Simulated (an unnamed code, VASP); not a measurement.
CaBeRh: VASP beside the unnamed code

The input INCAR:

```
ALGO = Fast ; EDIFF = 1E-6
EDIFFG = -0.04 ; ENCUT = 600
GGA = PE ; IBRION = 2
ISIF = 3 ; ISMEAR = 0
LASPH = True ; LCHARG = False
LREAL = False ; LWAVE = False
NELM = 100 ; NSW = 90
PREC = Accurate ; SIGMA = 0.1
```

File KPOINTS:

```
k-points
0
Gamma
  6 6 4
```

POSCAR

```
CaBeRh
1.0
    3.7025690078      0.0000000000      0.0000000000
    0.0000000000      3.7025690078      0.0000000000
    0.0000000000      0.0000000000      6.5160597822
Ca Be Rh
2 2 2
Direct
    0.5000000000      0.0000000000      0.6485000000
    0.0000000000      0.5000000000      0.3515000000
    0.5000000000      0.0000000000      0.2055000000
    0.0000000000      0.5000000000      0.7945000000
    0.0000000000      0.0000000000      0.0000000000
    0.5000000000      0.5000000000      0.0000000000
```

Input for the unnamed code:

```yaml
crystal:
  lattice:
    - [3.7025690078, 0.0, 0.0]
    - [0.0, 3.7025690078, 0.0]
    - [0.0, 0.0, 6.5160597822]
  atoms:
    - { symbol: Ca, position: [0.5, 0.0, 0.6485] }
    - { symbol: Ca, position: [0.0, 0.5, 0.3515] }
    - { symbol: Be, position: [0.5, 0.0, 0.2055] }
    - { symbol: Be, position: [0.0, 0.5, 0.7945] }
    - { symbol: Rh, position: [0.0, 0.0, 0.0] }
    - { symbol: Rh, position: [0.5, 0.5, 0.0] }
basis:
  ecutwfc: 420
kpoints:
  mp_grid: { grid: [6, 6, 4] }
hamiltonian:
  xc: pbe
scf:
  occupations: { method: gaussian, width: 0.1 }
  lower_state_search: "off"
output:
  forces: true
  stress: true
  eigenvalues: true
relax:
  adjacent_minimum: "off"
  f_tol: 0.04
  max_steps: 70
  cell: { stress_tol: 0.4 }
```

Alike in both runs: task relaxation of cell and atoms; functional PBE; k mesh 6 × 6 × 4; occupations gaussian, width 0.1 eV; no spin polarisation.

|  | VASP | unnamed code |
| --- | --- | --- |
| version | VASP 6.6.1 | unnamed code |
| potentials or method | VASP PAW PBE potentials, release 64 (Ca_sv, Be, Rh_pv), cutoff 600 eV | scalar-relativistic, plane waves, PAW |
| valence electrons in the cell | 54 | 58 |

```tsv
	VASP	unnamed code	unnamed code less VASP
gap on the k mesh at the Fermi level, each at its own relaxed structure (eV)	none	none	-
relaxed volume (Å³/atom)	19.46	20.26	+0.798
relaxed length of the cell vector where the two differ most in proportion (Å)	6.537	6.941	+0.4036
```

A gap of «none» marks a metal or a gap that the smearing closes. One of these differences is far larger than is usual between the two programs; its cause wasn't traced. VASP's potentials hold 54 valence electrons a cell and the unnamed code's 58, so a difference there can come from the potentials and not from the codes.

Noted on VASP's run: the volume moved by over 15 %.

Time and hardware:

|  | VASP | unnamed code |
| --- | --- | --- |
| wall time | not given | 66 s |
| run on | 1 core | 1 thread |
| processor | Intel Xeon Platinum 8259CL (Skylake/Cascade Lake) | Arm Neoverse V2 |
| launch command | `mpirun -np 1 vasp_std > vasp.out` | `dft run input.yaml --threads 1 --pin off --max-ram 2560MiB --backend cpu --events-out ev --progress --plain --runs-dir out` |

Each run was timed once on a host shared with other jobs, which can slow it. The unnamed code's time covers its whole relaxation, of 11 steps. The unnamed code was a development build. These times show the scale of the cost.
